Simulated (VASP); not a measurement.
Here is a VASP 6.6.1 calculation.

File INCAR:

```
SYSTEM = NbCd3
  PREC = Accurate
  ENCUT = 500
  EDIFF = 1E-6
  ISMEAR = -1
  SIGMA = 0.1
  LREAL = .FALSE.
  LASPH = .TRUE.
  NELM = 120
  ALGO = Normal
  ISIF = 2
  LWAVE = .FALSE.
  LCHARG = .FALSE.
  GGA = PE
  NBANDS = 32
  GGA_COMPAT = .FALSE.
```

File KPOINTS:

```
regular mesh
0
G
  5 5 5
  0 0 0
```

The input POSCAR:

```
NbCd3
1.0
    4.2150000000      0.0000000000      0.0000000000
    0.0000000000      4.2150000000      0.0000000000
    0.0000000000      0.0000000000      4.2150000000
Nb Cd
1 3
Direct
    0.0000000000      0.0000000000      0.0000000000
    0.0000000000      0.5000000000      0.5474495848
    0.5000000000      0.0000000000      0.5000000000
    0.5000000000      0.5000000000      0.0000000000
```

Potentials or basis: VASP PAW PBE potentials, release 64 (Nb_sv, Cd).

Run with:

```sh
$ cat potpaw_PBE.64/Nb_sv/POTCAR potpaw_PBE.64/Cd/POTCAR > POTCAR
$ mpirun -np 1 vasp_std > vasp.out
```

Predict the pressure.

8.8 GPa.

Estimate the band gap on the k mesh.

zero (an odd number of electrons rules out a gap without spin polarisation).

What does it give for the largest force?

1.342 eV/Å.

Forces in eV/Å, atoms in the order of the input:
```
Nb   0.000  0.000  0.920
Cd   0.000  0.000 -1.342
Cd   0.000  0.000 -0.187
Cd   0.000  0.000  0.609
```

Caveat: the cell stands under pressure; forces of over 1 eV/Å act on the atoms, so gaps and moduli don't describe the material at rest.

Time and hardware: the PBE single point behind this (4 atoms in its input) needed 28 s (wall time) on one MPI rank of Intel Xeon (Emerald Rapids). The host was shared with other jobs.
